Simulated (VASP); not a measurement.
# SiO2 (Ima2) in VASP: single point with r2SCAN

Aim: the single point of SiO2 with r2SCAN.

Everything below comes from runs of VASP 6.6.1. Logs are shortened: lines on timing, memory, paths and dates and some standing lists are left out, and cuts for length are marked.

**1. The cell of the first run**

Symmetry: Ima2, No. 46, orthorhombic system. The conventional cell has a = 9.847 Å, b = 8.531 Å, c = 5.096 Å, α = 90.00°, β = 90.00°, γ = 90.00°. Within 2.1 Å of Si (site symmetry 1) lie 4 O at 1.60 to 1.62 Å. O (site symmetry 1) has 2 Si at 1.61 to 1.62 Å within 2.1 Å. O (site symmetry m) has 2 Si at 1.62 Å within 2.2 Å. O (site symmetry 2) has 2 Si at 1.60 Å within 2.1 Å.

**2. Single point, r2SCAN**

The input, POSCAR:

```
SiO2
1.0
   -4.9233739784      4.2653193181      2.5479410373
    4.9233739784     -4.2653193181      2.5479410373
    4.9233739784      4.2653193181     -2.5479410373
Si O
4 8
Direct
    0.8503763321      0.5926220642      0.4422382899
    0.1503837744      0.4081380422      0.5577617101
    0.8503763321      0.9081380422      0.7577542679
    0.1503837744      0.0926220642      0.2422457321
    0.9204871732      0.7676485739      0.2714586730
    0.4961899009      0.6490285002      0.7285413270
    0.9204871732      0.1490285002      0.6528385994
    0.4961899009      0.2676485739      0.3471614006
    0.9244332209      0.7744099008      0.6500233202
    0.1243865806      0.2744099008      0.3499766798
    0.0635729187      0.5635729187      0.5000000000
    0.0635729187      0.0635729187      0.0000000000
```

The input, INCAR.step1:

```
SYSTEM = SiO2
PREC = Accurate
ENCUT = 660
ISMEAR = -1
SIGMA = 0.02
LREAL = .False.
LASPH = .True.
NELM = 120
NBANDS = 44
GGA = PE
ALGO = Normal
EDIFF = 1E-5
LWAVE = .True.
LCHARG = .False.
GGA_COMPAT = .False.
```

The input, INCAR.step2:

```
SYSTEM = SiO2
PREC = Accurate
ENCUT = 660
EDIFF = 1E-6
ISMEAR = -1
SIGMA = 0.02
LREAL = .False.
LASPH = .True.
NELM = 120
ALGO = Normal
ISIF = 2
LWAVE = .False.
LCHARG = .False.
METAGGA = R2SCAN
LMIXTAU = .True.
NBANDS = 44
ISTART = 1
GGA_COMPAT = .False.
```

The input, KPOINTS:

```
Automatic mesh
0
Gamma
  2 2 2
  0 0 0
```

Potentials or basis: VASP PAW PBE potentials, release 64 (Si, O).

On the command line:

```bash
cat potpaw_PBE.64/Si/POTCAR potpaw_PBE.64/O/POTCAR > POTCAR
cp INCAR.step1 INCAR
mpirun -np 1 vasp_std > vasp.out
cp INCAR.step2 INCAR
mpirun -np 1 vasp_std > vasp.out
```

OUTCAR:

```text
SYSTEM = SiO2
   PREC = Accurate
   ENCUT = 660
   EDIFF = 1E-6
   ISMEAR = -1
   LREAL = .False.
   LASPH = .True.
   NELM = 120
   ISIF = 2
   METAGGA = R2SCAN
   ISTART = 1

 ion  position               nearest neighbor table
   1  0.850  0.593  0.442-  11 1.60   8 1.61   9 1.62   5 1.62   4 3.07   4 3.07   3 3.11   2 3.14

   2  0.150  0.408  0.558-  11 1.60   7 1.61  10 1.62   6 1.62   3 3.07   3 3.07   4 3.11   1 3.14

   3  0.850  0.908  0.758-  12 1.60   6 1.61   9 1.62   7 1.62   2 3.07   2 3.07   1 3.11   4 3.14

   4  0.150  0.093  0.242-  12 1.60   5 1.61  10 1.62   8 1.62   1 3.07   1 3.07   2 3.11   3 3.14

   5  0.920  0.768  0.271-   4 1.61   1 1.62
   6  0.496  0.649  0.729-   3 1.61   2 1.62
   7  0.920  0.149  0.653-   2 1.61   3 1.62
   8  0.496  0.268  0.347-   1 1.61   4 1.62
   9  0.924  0.774  0.650-   3 1.62   1 1.62
  10  0.124  0.274  0.350-   2 1.62   4 1.62
  11  0.064  0.564  0.500-   1 1.60   2 1.60
  12  0.064  0.064  0.000-   3 1.60   4 1.60

  LATTYP: Found a body centered orthorhombic cell.
 ALAT       =     5.0958820746
 B/A-ratio  =     1.6740259118
 C/A-ratio  =     1.9322950988

  Lattice vectors:

 A1 = (  -4.9233739784,   4.2653193181,  -2.5479410373)
 A2 = (  -4.9233739784,  -4.2653193181,   2.5479410373)
 A3 = (   4.9233739784,   4.2653193181,   2.5479410373)

Analysis of symmetry for initial positions (statically):
=====================================================================
 Subroutine PRICEL returns:
 Original cell was already a primitive cell.

 Routine SETGRP: Setting up the symmetry group for a
 body centered orthorhombic supercell.

 Subroutine GETGRP returns: Found  4 space group operations
 (whereof  2 operations were pure point group operations)
 out of a pool of  8 trial point group operations.

The static configuration has the point symmetry C_2 .
 The point group associated with its full space group is C_2v.

Analysis of symmetry for dynamics (positions and initial velocities):
=====================================================================
 Subroutine PRICEL returns:
 Original cell was already a primitive cell.

 Routine SETGRP: Setting up the symmetry group for a
 body centered orthorhombic supercell.

 Subroutine GETGRP returns: Found  4 space group operations
 (whereof  2 operations were pure point group operations)
 out of a pool of  8 trial point group operations.

The dynamic configuration has the point symmetry C_2 .
 The point group associated with its full space group is C_2v.

 Subroutine INISYM returns: Found  4 space group operations
 (whereof  2 operations are pure point group operations),
 and found     1 'primitive' translations

----------------------------------------------------------------------------------------

                                     Primitive cell

  volume of cell :     214.0246

  direct lattice vectors                    reciprocal lattice vectors
    -4.923373978  4.265319318  2.547941037     0.000000000  0.117224518  0.196236880
     4.923373978 -4.265319318  2.547941037     0.101556372  0.000000000  0.196236880
     4.923373978  4.265319318 -2.547941037     0.101556372  0.117224518  0.000000000

  length of vectors
     6.994609621  6.994609621  6.994609621     0.228583684  0.220958389  0.155097660

  position of ions in fractional coordinates (direct lattice)
     0.850376332  0.592622064  0.442238290
     0.150383774  0.408138042  0.557761710
     0.850376332  0.908138042  0.757754268
     0.150383774  0.092622064  0.242245732
     0.920487173  0.767648574  0.271458673
     0.496189901  0.649028500  0.728541327
     0.920487173  0.149028500  0.652838599
     0.496189901  0.267648574  0.347161401
     0.924433221  0.774409901  0.650023320
     0.124386581  0.274409901  0.349976680
     0.063572919  0.563572919  0.500000000
     0.063572919  0.063572919  0.000000000

  ion indices of the primitive-cell ions
   primitive index   ion index
                 1           1
                 2           2
                 3           3
                 4           4
                 5           5
                 6           6
                 7           7
                 8           8
                 9           9
                10          10
                11          11
                12          12

----------------------------------------------------------------------------------------

 KPOINTS: Automatic mesh

Automatic generation of k-mesh.
 Grid dimensions read from file:
 generate k-points for:    2    2    2

 Generating k-lattice:

  Cartesian coordinates                     Fractional coordinates (reciprocal lattice)
     0.000000000  0.058612259  0.098118440     0.500000000  0.000000000  0.000000000
     0.050778186  0.000000000  0.098118440    -0.000000000  0.500000000  0.000000000
     0.050778186  0.058612259  0.000000000    -0.000000000  0.000000000  0.500000000

  Length of vectors
     0.114291842  0.110479195  0.077548830

  Shift w.r.t. Gamma in fractional coordinates (k-lattice)
     0.000000000  0.000000000  0.000000000

 Subroutine IBZKPT returns following result:
 ===========================================

 Found      5 irreducible k-points:

 Following reciprocal coordinates:
            Coordinates               Weight
  0.000000  0.000000  0.000000      1.000000
  0.500000  0.000000  0.000000      2.000000
  0.000000  0.500000  0.000000      2.000000
  0.500000  0.500000  0.000000      2.000000
  0.500000  0.500000  0.500000      1.000000
   k-points           NKPTS =      5   k-points in BZ     NKDIM =      5   number of bands    NBANDS=     44
   number of dos      NEDOS =    301   number of ions     NIONS =     12
   total plane-waves  NPLWV = 216000
   dimension x,y,z NGX =    60 NGY =   60 NGZ =   60
   dimension x,y,z NGXF=   120 NGYF=  120 NGZF=  120
   ions per type =               4   8
   NGX,Y,Z   is equivalent  to a cutoff of  14.26, 14.26, 14.26 a.u.
   NGXF,Y,Z  is equivalent  to a cutoff of  28.52, 28.52, 28.52 a.u.
 SYSTEM =  SiO2
   PREC   = accura    normal or accurate (medium, high low for compatibility)
   ISTART =      1    job   : 0-new  1-cont  2-samecut
   ICHARG =      0    charge: 1-file 2-atom 10-const
   ISPIN  =      1    spin polarized calculation?
   LNONCOLLINEAR =      F non collinear calculations
   LSORBIT =      F    spin-orbit coupling
   LASPH  =      T    aspherical Exc in radial PAW
   ENCUT  =  660.0 eV  48.51 Ry    6.96 a.u.  14.65 14.65 14.65*2*pi/ulx,y,z
   NELM   =    120;   NELMIN=  2; NELMDL=  0     # of ELM steps
   EDIFF  = 0.1E-05   stopping-criterion for ELM
   LREAL  =      F    real-space projection
   EDIFFG = 0.1E-04   stopping-criterion for IOM
   NSW    =      0    number of steps for IOM
   IBRION =     -1    ionic relax: 0-MD 1-quasi-New 2-CG
   NFREE  =      0    steps in history (QN), initial steepest desc. (CG)
   ISIF   =      2    stress and relaxation
   ISYM   =      2    0-nonsym 1-usesym 2-fastsym
   POTIM  = 0.5000    time-step for ionic-motion
   TEBEG  =    0.0;   TEEND  =   0.0 temperature during run
   PSTRESS=    0.0 pullay stress
   NELECT =      64.0000    total number of electrons
   NUPDOWN=      -1.0000    fix difference up-down
   EMIN   =  10.00;   EMAX   =-10.00  energy-range for DOS
   EFERMI =   0.00;   METHOD = LEGACY
   ISMEAR =    -1;   SIGMA  =   0.02  broadening in eV -4-tet -1-fermi 0-gaus
   EFERMI_NEDOS =   21; number of points for ismear=-14 and -15
   IALGO  =     38    algorithm
   IMIX   =      4    mixing-type and parameters
     AMIX     =   0.40;   BMIX     =  1.00
     AMIX_MAG =   1.60;   BMIX_MAG =  1.00
  volume/ion in A,a.u.               =      17.84       120.36
  Fermi-wavevector in a.u.,A,eV,Ry     =   1.094747  2.068771 16.306174  1.198470
  Thomas-Fermi vector in A             =   2.231057
   LORBIT       =      0    0 simple, 1 ext, 2 COOP (PROOUT), +10 PAW based schemes
   METAGGA = R2SCAN    functional components
   LHFCALC =     F    Hartree Fock is set to
   AEXX    =    0.0000 exact exchange contribution
   IVDW    =     0    specifies the selected vdW correction
   LEPSILON=     F    determine dielectric tensor
   LRPA    =     F    only Hartree local field effects (RPA)
 non-spin polarized calculation
  energy-cutoff  :      660.00
  volume of cell :      214.02
 maximum number of plane-waves:      8280
 NGX is ok and might be reduce to    60
   NGX = 29   NGY = 29   NGZ = 29

 number of electron      64.0000003 magnetization

 Free energy of the ion-electron system (eV)
  ---------------------------------------------------
  ext. energy  EPLUGINS =         0.00000000
  ---------------------------------------------------
  free energy    TOTEN  =      -119.10248545 eV

  energy without entropy =     -119.10248545  energy(sigma->0) =     -119.10248545

 E-fermi :  -1.4286     XC(G=0):  -7.4134

 val. band max:       -1.9275715630   @ k =   0.5000   0.0000   0.0000
 cond. band min:       4.5261334137   @ k =   0.0000   0.0000   0.0000
 fundamental gap:      6.4537049768
 Fermi energy:        -1.4286117413

 k-point     1 :       0.0000    0.0000    0.0000
  band No.  band energies     occupation
      1     -22.2796      2.00000
      2     -21.3553      2.00000
      3     -20.8799      2.00000
      4     -20.8141      2.00000
      5     -20.2923      2.00000
      6     -20.2389      2.00000
[... 36 lines left out ...]
     43       9.9193      0.00000
     44      10.1578      0.00000

 k-point     2 :       0.5000    0.0000    0.0000
  band No.  band energies     occupation
      1     -21.8378      2.00000
      2     -21.4048      2.00000
      3     -21.3677      2.00000
      4     -20.8428      2.00000
      5     -20.2857      2.00000
      6     -20.2528      2.00000
[... 36 lines left out ...]
     43      10.3162      0.00000
     44      10.5163      0.00000

 k-point     3 :       0.0000    0.5000    0.0000
  band No.  band energies     occupation
      1     -21.7140      2.00000
      2     -21.7140      2.00000
      3     -21.0120      2.00000
      4     -21.0120      2.00000
      5     -20.2711      2.00000
      6     -20.2711      2.00000
[... 36 lines left out ...]
     43      10.1674      0.00000
     44      10.1674      0.00000

 k-point     4 :       0.5000    0.5000    0.0000
  band No.  band energies     occupation
      1     -22.1188      2.00000
      2     -21.6963      2.00000
      3     -20.9786      2.00000
      4     -20.5506      2.00000
      5     -20.2582      2.00000
      6     -20.2314      2.00000
[... 36 lines left out ...]
     43       9.7622      0.00000
     44      10.2762      0.00000

 k-point     5 :       0.5000    0.5000    0.5000
  band No.  band energies     occupation
      1     -21.8882      2.00000
      2     -21.8294      2.00000
      3     -21.3527      2.00000
      4     -20.2692      2.00000
      5     -20.2439      2.00000
      6     -20.2348      2.00000
[... 36 lines left out ...]
     43       9.9231      0.00000
     44      10.2467      0.00000

------------------------ aborting loop because EDIFF is reached ----------------------------------------

  FORCE on cell =-STRESS in cart. coord.  units (eV):
  Direction    XX          YY          ZZ          XY          YZ          ZX
  --------------------------------------------------------------------------------------
  -------------------------------------------------------------------------------------
  Total       -0.1842489     -0.2369925     -0.1431689      0.0000000      0.0000000      0.0000000
  in kB       -1.3792776     -1.7741136     -1.0717551      0.0000000      0.0000000      0.0000000
  external PRESSURE =      -1.4083821 kB  Pullay stress =       0.0000000 kB

 VOLUME and BASIS-vectors are now :
 -----------------------------------------------------------------------------
  energy-cutoff  :      660.00
  volume of cell :      214.02
      direct lattice vectors                 reciprocal lattice vectors
    -4.923373978  4.265319318  2.547941037     0.000000000  0.117224518  0.196236880
     4.923373978 -4.265319318  2.547941037     0.101556372  0.000000000  0.196236880
     4.923373978  4.265319318 -2.547941037     0.101556372  0.117224518  0.000000000

 POSITION                                       TOTAL-FORCE (eV/Angst)
 -----------------------------------------------------------------------------------
      0.90828      2.98569      2.54988        -0.040240      0.035972      0.006724
      4.01509      1.27963      0.00194         0.040240     -0.035972      0.006724
      4.01509      2.98569      2.54988         0.040240      0.035972      0.006724
      0.90828      1.27963      0.00194        -0.040240     -0.035972      0.006724
      0.58401      1.80976      3.60961         0.015188      0.006424      0.002317
      4.33936      2.45556      1.06167        -0.015188     -0.006424      0.002317
     -0.58401      6.07508      1.06167        -0.015188      0.006424      0.002317
      0.58401      2.45556      1.06167         0.015188     -0.006424      0.002317
      2.46169      3.41245      2.67233         0.000000     -0.019343     -0.002983
      2.46169      0.85286      0.12439        -0.000000      0.019343     -0.002983
      4.92337      0.00000      0.32396         0.000000      0.000000     -0.015100
      0.00000      0.00000      0.32396         0.000000      0.000000     -0.015100
 -----------------------------------------------------------------------------------
    total drift:                               -0.000001      0.000001     -0.000292

  FREE ENERGIE OF THE ION-ELECTRON SYSTEM (eV)
  ---------------------------------------------------
  free  energy   TOTEN  =      -119.1024854535 eV

  energy  without entropy=     -119.1024854535  energy(sigma->0) =     -119.10248545
```

Wall time 10 min (1 thread of Oxide Virtual Turin-like, shared host); peak memory 0.49 GiB.

Results:

```
Free energy            : -119.1025 eV
Pressure               : -0.1 GPa
Largest force          : 0.054 eV/Å
Band gap on the k mesh : 6.45 eV (least direct gap 6.70 eV)
```

Forces in eV/Å, atoms in the order of the input:
```
Si  -0.040  0.036  0.007
Si   0.040 -0.036  0.007
Si   0.040  0.036  0.007
Si  -0.040 -0.036  0.007
O    0.015  0.006  0.002
O   -0.015 -0.006  0.002
O   -0.015  0.006  0.002
O    0.015 -0.006  0.002
O    0.000 -0.019 -0.003
O    0.000  0.019 -0.003
O    0.000  0.000 -0.015
O    0.000  0.000 -0.015
```

Levels at points of the mesh, in eV from the valence-band top:
| k point | band 29 | band 30 | band 31 | band 32 | band 33 | band 34 | band 35 | band 36 |
| --- | --- | --- | --- | --- | --- | --- | --- | --- |
| (0.00, 0.00, 0.00) | -0.96 | -0.46 | -0.38 | -0.25 | 6.45 | 9.63 | 9.97 | 10.21 |
| (0.50, 0.00, 0.00) | -0.85 | -0.77 | -0.50 | 0.00 | 8.79 | 9.01 | 9.51 | 9.80 |
| (0.00, 0.50, 0.00) | -0.88 | -0.88 | -0.18 | -0.18 | 8.77 | 8.77 | 9.94 | 9.94 |
| (0.50, 0.50, 0.00) | -0.49 | -0.43 | -0.30 | -0.09 | 7.50 | 7.97 | 10.09 | 10.14 |
| (0.50, 0.50, 0.50) | -0.48 | -0.43 | -0.02 | -0.02 | 8.38 | 8.55 | 8.88 | 9.06 |

Caveat: the k points lie up to 0.69 Å⁻¹ apart; the PAW data sets were made with another functional, which shifts forces and pressure a little.
